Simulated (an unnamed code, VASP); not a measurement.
## Two plane-wave programs on CaC2

```
Ca C
1.0
    -1.87892    1.87892    3.06034
     1.87892   -1.87892    3.06034
     1.87892    1.87892   -3.06034
Ca C
1 2
Cartesian
  0.0000 0.0000 0.0000
  0.0000 0.0000 3.6704
  0.0000 0.0000 2.4502
```

Change from the starting cell: strain +0.000 along x and y, -0.025 along z, atoms carried along.

Alike in both runs: task single point; functional LDA; k mesh 10 × 10 × 10; occupations gaussian, width 0.05 eV; no spin polarisation.

```csv
,VASP,unnamed code
version,VASP 6.6.1,unnamed code
potentials or method,"VASP PAW LDA potentials, release 64 (Ca_sv, C)","scalar-relativistic, plane waves, PAW"
plane-wave cutoff (eV),600,420
valence electrons in the cell,18,18
```

|  | VASP | unnamed code | unnamed code less VASP |
| --- | --- | --- | --- |
| gap on the k mesh at the Fermi level (eV) | 0.94 | 0.95 | +0.014 |
| least direct gap on the mesh (eV) | 2.13 | 2.14 | +0.013 |
| pressure (GPa) | 6.5 | 6.0 | -0.43 |
| traceless stress, the component that is largest in VASP (GPa) | 12.00 | 11.59 | -0.404 |
| rms of the force components (eV/Å) | 1.188 | 1.141 | -0.0463 |

LDA's correlation is that of Perdew and Zunger in VASP and of Perdew and Wang (1992) in the unnamed code. Atom by atom the forces differ by 0.046 eV/Å (rms over components).
